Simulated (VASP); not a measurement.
Here is a VASP 6.6.1 calculation.

The input POSCAR:

```
InGaAs2
1.0
    0.0000000000     -2.9643263600     -2.9643263600
   -2.9643263600      0.0000000000     -2.9643263600
    2.9643263600      2.9643263600     -5.9286527100
In Ga As
1 1 2
Direct
    0.5000000000      0.5000000000      0.5000000000
    0.0000000000      0.0000000000      0.0000000000
    0.8750000000      0.8750000000      0.3750000000
    0.3750000000      0.3750000000      0.8750000000
```

Contents of INCAR.step1:

```
SYSTEM = InGaAs2
ALGO = Normal
EDIFF = 1E-5
ENCUT = 550
GGA = PE
GGA_COMPAT = .FALSE.
ISMEAR = 0
LASPH = .TRUE.
LCHARG = .FALSE.
LREAL = .FALSE.
LWAVE = .TRUE.
NBANDS = 26
NELM = 120
PREC = Accurate
SIGMA = 0.1
```

Contents of INCAR.step2:

```
SYSTEM = InGaAs2
ALGO = Normal
EDIFF = 1E-6
ENCUT = 550
GGA_COMPAT = .FALSE.
ISIF = 2
ISMEAR = 0
ISTART = 1
LASPH = .TRUE.
LCHARG = .FALSE.
LMIXTAU = .TRUE.
LREAL = .FALSE.
LWAVE = .FALSE.
METAGGA = R2SCAN
NBANDS = 26
NELM = 120
PREC = Accurate
SIGMA = 0.1
```

Contents of KPOINTS:

```
k-points
0
G
  6 6 6
  0 0 0
```

Potentials or basis: VASP PAW PBE potentials, release 64 (In_d, Ga_d, As).

Run with:

```bash
$ cat potpaw_PBE.64/In_d/POTCAR potpaw_PBE.64/Ga_d/POTCAR potpaw_PBE.64/As/POTCAR > POTCAR
$ cp INCAR.step1 INCAR
$ mpirun -np 1 vasp_std > vasp.out
$ cp INCAR.step2 INCAR
$ mpirun -np 1 vasp_std > vasp.out
```

(1) What does it give for the pressure?

(2) Estimate the largest force.

(3) Estimate the band gap on the k mesh.

Answers

(1) -0.4 GPa.

(2) 1.158 eV/Å.

(3) 0.08 eV.

Caveat: semilocal functionals underestimate gaps, and a narrow one can read as zero; the PAW data sets were made with another functional, which shifts forces and pressure a little; spin-orbit coupling is left out, which moves the levels of the heavy elements.

Time and hardware: the r2SCAN single point behind this (4 atoms in its input) needed 5.4 min on one MPI rank of Intel Xeon 8259CL. The host was shared with other jobs.
